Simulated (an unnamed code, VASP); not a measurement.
## F in VASP and in the unnamed code

Contents of INCAR:

```
ALGO = Normal ; EDIFF = 1E-7
EDIFFG = -0.04 ; ENCUT = 910
GGA = PE ; GGA_COMPAT = False
IBRION = 2 ; ISIF = 3
ISMEAR = 0 ; LASPH = True
LCHARG = False ; LREAL = False
LWAVE = False ; NELM = 120
NELMIN = 4 ; NSW = 90
PREC = Accurate ; SIGMA = 0.1
```

Contents of KPOINTS:

```
k-points
0
Gamma
  10 10 10
```

POSCAR

```
F
1.0
   -1.0735545700      1.0735545700      2.5889177900
    1.0735545700     -1.0735545700      2.5889177900
    1.0735545700      1.0735545700     -2.5889177900
F
6
Direct
    0.7872112300      0.7872112300      0.0000000000
    0.5372112300      0.0372112300      0.5000000000
    0.9627887700      0.4627887700      0.5000000000
    0.2127887700      0.2127887700      0.0000000000
    0.0000000000      0.0000000000      0.0000000000
    0.7500000000      0.2500000000      0.5000000000
```

Input for the unnamed code:

```yaml
crystal:
  lattice:
    - [-1.07355457, 1.07355457, 2.58891779]
    - [1.07355457, -1.07355457, 2.58891779]
    - [1.07355457, 1.07355457, -2.58891779]
  atoms:
    - { symbol: F, position: [0.78721123, 0.78721123, 0.0] }
    - { symbol: F, position: [0.53721123, 0.03721123, 0.5] }
    - { symbol: F, position: [0.96278877, 0.46278877, 0.5] }
    - { symbol: F, position: [0.21278877, 0.21278877, 0.0] }
    - { symbol: F, position: [0.0, 0.0, 0.0] }
    - { symbol: F, position: [0.75, 0.25, 0.5] }
basis:
  ecutwfc: 420
kpoints:
  mp_grid: { grid: [10, 10, 10] }
hamiltonian:
  xc: pbe
scf:
  occupations: { method: gaussian, width: 0.1 }
  lower_state_search: "off"
output:
  forces: true
  stress: true
  eigenvalues: true
relax:
  adjacent_minimum: "off"
  f_tol: 0.04
  max_steps: 70
  cell: { stress_tol: 0.4 }
```

Alike in both runs: task relaxation of cell and atoms; functional PBE; k mesh 10 × 10 × 10; occupations gaussian, width 0.1 eV; no spin polarisation.

|  | VASP | unnamed code |
| --- | --- | --- |
| version | VASP 6.6.1 | unnamed code |
| potentials or method | VASP PAW PBE potentials, release 64 (F_h), cutoff 910 eV | scalar-relativistic, plane waves, PAW |
| valence electrons in the cell | 42 | 42 |

|  | VASP | unnamed code | unnamed code less VASP |
| --- | --- | --- | --- |
| gap on the k mesh at the Fermi level, each at its own relaxed structure (eV) | none | none | - |
| relaxed volume (Å³/atom) | 4.50 | 14.35 | +9.846 |
| relaxed cell length with the largest relative difference (Å) | 3.825 | 6.957 | +3.1323 |

A gap of «none» marks a metal or a gap that the smearing closes. One of these differences is far larger than is usual between the two programs; its cause wasn't traced.

The k mesh is coarse, so the values compare programs but aren't converged. Noted on VASP's run: the cutoff is short for stress, so the pressure is rough; the volume moved by over 15 %.

How long it took:

|  | VASP | unnamed code |
| --- | --- | --- |
| wall time | not given | 15 min |
| run on | 1 core | 1 thread |
| processor | Intel Xeon 6975P-C (Granite Rapids) | Arm Neoverse N1 |
| launch command | `mpirun -np 1 vasp_std > vasp.out` | `dft run input.yaml --threads 1 --pin off --max-ram 2560MiB --backend cpu --events-out ev --progress --plain --runs-dir out` |

Each time is that of a single run on a host shared with other jobs, which can slow it. The unnamed code's time covers its whole relaxation, of 63 steps. The unnamed code was a development build.
